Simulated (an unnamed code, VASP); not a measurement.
# One calculation of Si3N4, two programs

```xyz
42
Lattice="11.4951 6.6367 0.0000 -11.4951 6.6367 0.0000 0.0000 0.0000 2.9261" Properties=species:S:1:pos:R:3 pbc="T T T"
Si   -9.0535    5.4752    2.1946
Si   -1.3901    5.4752    2.1946
Si    6.2733    5.4752    2.1946
Si    2.2267    1.5337    0.7315
Si   -1.6050    8.1704    0.7315
Si    6.0584    8.1704    0.7315
Si   -3.6168    3.9415    0.7315
Si    4.0466    3.9415    0.7315
Si    0.2149   10.5781    0.7315
Si   -0.2149    2.6952    2.1946
Si   -4.0466    9.3319    2.1946
Si    3.6168    9.3319    2.1946
Si   -6.0584    5.1030    2.1946
Si    1.6050    5.1030    2.1946
Si   -2.2267   11.7396    2.1946
Si   -6.2733    7.7982    0.7315
Si    1.3901    7.7982    0.7315
Si    9.0535    7.7982    0.7315
N    -7.6634    4.4245    2.1946
N     0.0000    4.4245    2.1946
N     7.6634    4.4245    2.1946
N    -3.8317    2.2122    0.7315
N     3.8317    2.2122    0.7315
N     0.0000    8.8489    0.7315
N    -2.8034    4.4465    2.1946
N     4.8600    4.4465    2.1946
N     1.0283   11.0832    2.1946
N    -9.0842    6.4321    0.7315
N    -1.4208    6.4321    0.7315
N     6.2425    6.4321    0.7315
N    -5.2143    4.6511    0.7315
N     2.4491    4.6511    0.7315
N    -1.3826   11.2878    0.7315
N     1.3826    1.9856    2.1946
N    -2.4491    8.6223    2.1946
N     5.2143    8.6223    2.1946
N    -1.0283    2.1901    0.7315
N    -4.8600    8.8268    0.7315
N     2.8034    8.8268    0.7315
N    -6.2425    6.8413    2.1946
N     1.4208    6.8413    2.1946
N     9.0842    6.8413    2.1946
```

Alike in both runs: task single point; functional PBE; k mesh 1 × 1 × 5; occupations fermi-dirac, width 0.01 eV; no spin polarisation.

|  | VASP | unnamed code |
| --- | --- | --- |
| version | VASP 6.6.1 | unnamed code |
| potentials or method | VASP PAW PBE potentials, release 64 (Si, N) | plane-wave PAW DFT |
| plane-wave cutoff (eV) | 600 | 420 |
| valence electrons in the cell | 192 | 192 |

The unnamed code gave:

* gap on the k mesh at the Fermi level (eV): 4.26

Question: What did VASP give for the same quantities?

Answer: gap on the k mesh at the Fermi level (eV): 4.25.

The k mesh is coarse, so the values compare programs but aren't converged.

Run times:

- unnamed code: 2.6 s of wall time on 1 NVIDIA H100 GPU, with 4 threads of an AMD EPYC 7R13 (Zen 3).

Each time is that of a single run on a host shared with other jobs, which can slow it. A time includes anything else that the run computed. The unnamed code was a development build.
